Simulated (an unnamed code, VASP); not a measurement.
**One calculation of Ta3Si3Ag, two programs**

File INCAR:

```
PREC = Accurate
ENCUT = 600
EDIFF = 1E-6
ISMEAR = 0
SIGMA = 0.1
LREAL = F
LASPH = T
NELM = 80
ALGO = Normal
ISIF = 3
LWAVE = F
LCHARG = F
GGA = PE
IBRION = 2
NSW = 90
EDIFFG = -0.04
```

File KPOINTS:

```
regular mesh
0
Gamma
  4 4 4
```

Contents of POSCAR:

```
Ta3Si3Ag
1.0
    4.9662947100      0.0000000000      0.0000000000
    0.0000000000      4.9662947100      0.0000000000
    0.0000000000      0.0000000000      4.9662947100
Ta Si Ag
3 3 1
Direct
    0.0000000000      0.5000000000      0.5000000000
    0.5000000000      0.5000000000      0.0000000000
    0.5000000000      0.0000000000      0.5000000000
    0.0000000000      0.5000000000      0.0000000000
    0.5000000000      0.0000000000      0.0000000000
    0.0000000000      0.0000000000      0.5000000000
    0.5000000000      0.5000000000      0.5000000000
```

Input for the unnamed code:

```yaml
crystal:
  lattice:
    - [4.96629471, 0.0, 0.0]
    - [0.0, 4.96629471, 0.0]
    - [0.0, 0.0, 4.96629471]
  atoms:
    - { symbol: Ta, position: [0.0, 0.5, 0.5] }
    - { symbol: Ta, position: [0.5, 0.5, 0.0] }
    - { symbol: Ta, position: [0.5, 0.0, 0.5] }
    - { symbol: Si, position: [0.0, 0.5, 0.0] }
    - { symbol: Si, position: [0.5, 0.0, 0.0] }
    - { symbol: Si, position: [0.0, 0.0, 0.5] }
    - { symbol: Ag, position: [0.5, 0.5, 0.5] }
basis:
  ecutwfc: 420
kpoints:
  mp_grid: { grid: [4, 4, 4] }
hamiltonian:
  xc: pbe
scf:
  occupations: { method: gaussian, width: 0.1 }
  lower_state_search: "off"
output:
  forces: true
  stress: true
  eigenvalues: true
relax:
  adjacent_minimum: "off"
  f_tol: 0.04
  max_steps: 70
  cell: { stress_tol: 0.4 }
```

Change from the starting cell: species swapped into the Ce3GaBr3 type (Pm-3m, No. 221).

Alike in both runs: task relaxation of cell and atoms; functional PBE; k mesh 4 × 4 × 4; occupations gaussian, width 0.1 eV; no spin polarisation.

|  | VASP | unnamed code |
| --- | --- | --- |
| version | VASP 6.6.1 | unnamed code |
| potentials or method | VASP PAW PBE potentials, release 64 (Ta_pv, Si, Ag), cutoff 600 eV | scalar-relativistic, plane waves, PAW |
| valence electrons in the cell | 56 | 70 |

|  | VASP | unnamed code | unnamed code less VASP |
| --- | --- | --- | --- |
| gap on the k mesh at the Fermi level, each at its own relaxed structure (eV) | none | none | - |
| relaxed volume (Å³/atom) | 20.47 | 20.38 | -0.089 |
| relaxed length of the cell vector where the two differ most in proportion (Å) | 5.233 | 5.225 | -0.0076 |

A gap of «none» marks a metal or a gap that the smearing closes. VASP's potentials hold 56 valence electrons a cell and the unnamed code's 70, so a difference there can come from the potentials and not from the codes.

Spin-orbit coupling is off throughout. Noted on VASP's run: the volume moved by over 15 %.

Run times:

|  | unnamed code | VASP |
| --- | --- | --- |
| wall time | 15 s | not given |
| run on | 1 thread | 1 core |
| processor | Arm Neoverse V2 | Intel Xeon 6975P-C (Granite Rapids) |
| launch command | `dft run input.yaml --threads 1 --pin off --max-ram 2048MiB --backend cpu --events-out ev --progress --plain --runs-dir out` | `mpirun -np 1 vasp_std > vasp.out` |

Each run was timed once on a host shared with other jobs, which can slow it. The unnamed code's time covers its whole relaxation, of 4 steps. The unnamed code was a development build. These times show the scale of the cost.
